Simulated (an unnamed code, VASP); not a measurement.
CoCN: VASP beside the unnamed code

The input INCAR:

```
SYSTEM = CoCN
PREC = Accurate
ENCUT = 600
EDIFF = 1E-6
ISMEAR = 0
SIGMA = 0.1
LREAL = .False.
LASPH = .True.
NELM = 120
ALGO = Normal
ISIF = 2
LWAVE = .False.
LCHARG = .True.
GGA = PE
LELF = .True.
LVHAR = .True.
NBANDS = 16
GGA_COMPAT = .False.
```

KPOINTS

```
Automatic mesh
0
Gamma
  3 3 3
  0 0 0
```

POSCAR

```
CoCN
1.0
    1.4019882300      0.8094382820      3.6070378002
   -1.4019882300      0.8094382820      3.6070378002
    0.0000000000     -1.6188765640      3.6070378002
Co C N
1 1 1
Direct
    0.9974950000      0.9974950000      0.9974950000
    0.5551223300      0.5551223300      0.5551223300
    0.4381660000      0.4381660000      0.4381660000
```

Input for the unnamed code:

```yaml
crystal:
  lattice:
    - [1.40198823, 0.809438282, 3.6070378002]
    - [-1.40198823, 0.809438282, 3.6070378002]
    - [0.0, -1.618876564, 3.6070378002]
  atoms:
    - { symbol: Co, position: [0.997495, 0.997495, 0.997495] }
    - { symbol: C, position: [0.55512233, 0.55512233, 0.55512233] }
    - { symbol: "N", position: [0.438166, 0.438166, 0.438166] }
basis:
  ecutwfc: 420
kpoints:
  mp_grid: { grid: [3, 3, 3] }
hamiltonian:
  xc: pbe
scf:
  occupations: { method: gaussian, width: 0.1 }
  mixing: { ndim: 4, preconditioner: ldos }
  initial_density: { chi_scale: 0, normalization: atom }
  max_iter: 91
output:
  forces: true
  stress: true
  eigenvalues: true
```

Alike in both runs: task single point; functional PBE; k mesh 3 × 3 × 3; occupations gaussian, width 0.1 eV; no spin polarisation.

|  | VASP | unnamed code |
| --- | --- | --- |
| version | VASP 6.6.1 | unnamed code |
| potentials or method | VASP PAW PBE potentials, release 64 (Co, C, N), cutoff 600 eV | scalar-relativistic, plane waves, PAW |
| valence electrons in the cell | 18 | 26 |

|  | VASP | unnamed code | unnamed code less VASP |
| --- | --- | --- | --- |
| gap on the k mesh at the Fermi level (eV) | none | none | - |
| pressure (GPa) | 2.5 | 2.5 | -0.01 |
| traceless stress, the component that is largest in VASP (GPa) | 7.11 | 6.84 | -0.271 |
| rms of the force components (eV/Å) | 0.311 | 0.323 | +0.0124 |

Atom by atom the forces differ by 0.012 eV/Å (rms over components). A gap of «none» marks a metal or a gap that the smearing closes. VASP's potentials hold 18 valence electrons a cell and the unnamed code's 26, so a difference there can come from the potentials and not from the codes.

The k mesh is coarse, so the values compare programs but aren't converged.

Cost of the runs:

- unnamed code: 2.2 s of wall time on 1 thread (processor not recorded), started by `dft run input.yaml --threads 1 --pin off --max-ram 1331MiB --backend cpu --events-out ev --progress --plain --runs-dir out`.

Each run was timed once on a host shared with other jobs, which can slow it. A run may also have computed things that aren't shown. The unnamed code was a development build.
